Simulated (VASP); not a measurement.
Input of a VASP 6.6.1 run:

Contents of INCAR:

```
SYSTEM = Cu2O
ALGO     = Normal         ! electronic algorithm
EDIFF    = 1E-6           ! SCF threshold, eV
ENCUT    = 600            ! plane-wave cutoff, eV
GGA      = PE             ! functional
GGA_COMPAT= .FALSE.      
ISIF     = 2              ! what is computed and relaxed
ISMEAR   = 0              ! smearing method
LASPH    = .TRUE.         ! aspherical terms in the spheres
LCHARG   = .TRUE.         ! write CHGCAR
LELF     = .TRUE.         ! ELF
LREAL    = .FALSE.        ! projectors in reciprocal space
LVHAR    = .TRUE.       
LWAVE    = .FALSE.        ! write WAVECAR
NBANDS   = 37             ! bands
NELM     = 120            ! most SCF steps
PREC     = Accurate       ! precision mode
SIGMA    = 0.05           ! smearing width, eV
```

KPOINTS

```
k-points
0
G
  8 8 8
  0 0 0
```

The input POSCAR:

```
Cu2O
1.0
    4.2982410474      0.0000000000      0.0000000000
    0.0000000000      4.2122762265      0.0000000000
    0.0000000000      0.0000000000      4.2982410474
Cu O
4 2
Direct
    0.2500000000      0.2500000000      0.2500000000
    0.2500000000      0.7500000000      0.7500000000
    0.7500000000      0.7500000000      0.2500000000
    0.7500000000      0.2500000000      0.7500000000
    0.0000000000      0.0000000000      0.0000000000
    0.5000000000      0.5000000000      0.5000000000
```

Potentials or basis: VASP PAW PBE potentials, release 64 (Cu, O).

Command:

```sh
$ cat potpaw_PBE.64/Cu/POTCAR potpaw_PBE.64/O/POTCAR > POTCAR
$ mpirun -np 1 vasp_std > vasp.out
```

(1) What does it give for the band gap on the k mesh?

(2) What does it give for the pressure?

Results:

(1) 0.49 eV.

(2) 3.0 GPa.

Caveat: the cell differs from its parent crystal (strain -0.0200 x Voigt [0, 1, 0, 0, 0, 0]); the cell stands under pressure; semilocal functionals underestimate gaps, and a narrow one can read as zero.

The PBE single point behind this (6 atoms in its input) took 7.1 min on one MPI rank of virtual AMD Turin. The host was shared, so the time is rough.
